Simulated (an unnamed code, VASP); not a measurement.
## One calculation of MgZn3Te4, two programs

```
Mg Zn Te
1.0
     6.26457    0.00000    0.00000
     0.00000    6.26457    0.00000
     0.00000    0.00000    6.26457
Mg Zn Te
1 3 4
Direct
  0.00000 0.00000 0.00000
  0.00000 0.50000 0.50000
  0.50000 0.00000 0.50000
  0.50000 0.50000 0.00000
  0.25674 0.25674 0.74326
  0.25674 0.74326 0.25674
  0.74326 0.25674 0.25674
  0.74326 0.74326 0.74326
```

Alike in both runs: task single point; functional r2SCAN; k mesh 6 × 6 × 6; occupations gaussian, width 0.02 eV; no spin polarisation.

|  | VASP | unnamed code |
| --- | --- | --- |
| version | VASP 6.6.1 | unnamed code |
| potentials or method | VASP PAW PBE potentials, release 64 (Mg, Zn, Te) | scalar-relativistic, plane waves, PAW |
| plane-wave cutoff (eV) | 660 | 500 |
| valence electrons in the cell | 62 | 110 |

|  | VASP | unnamed code | unnamed code less VASP |
| --- | --- | --- | --- |
| gap on the k mesh at the Fermi level (eV) | 1.77 | 1.77 | +0.001 |
| least direct gap on the mesh (eV) | 1.77 | 1.77 | +0.001 |

VASP's potentials were made for PBE, not for r2SCAN. VASP's potentials hold 62 valence electrons a cell and the unnamed code's 110, so a difference there can come from the potentials and not from the codes.

Spin-orbit coupling is off throughout.

Cost of the runs:

|  | VASP | unnamed code |
| --- | --- | --- |
| wall time | not given | 34 s |
| run on | 1 core | 4 threads |
| processor | virtual AMD Turin | Arm Neoverse V2 |
| launch command | `mpirun -np 1 vasp_std > vasp.out` | `dft run input.yaml --threads 4 --pin off --max-ram 8192MiB --backend cpu --events-out ev --progress --plain --runs-dir out` |

Each run was timed once on a host shared with other jobs, which can slow it. A time includes anything else that the run computed. The unnamed code was a development build. These times show the scale of the cost.
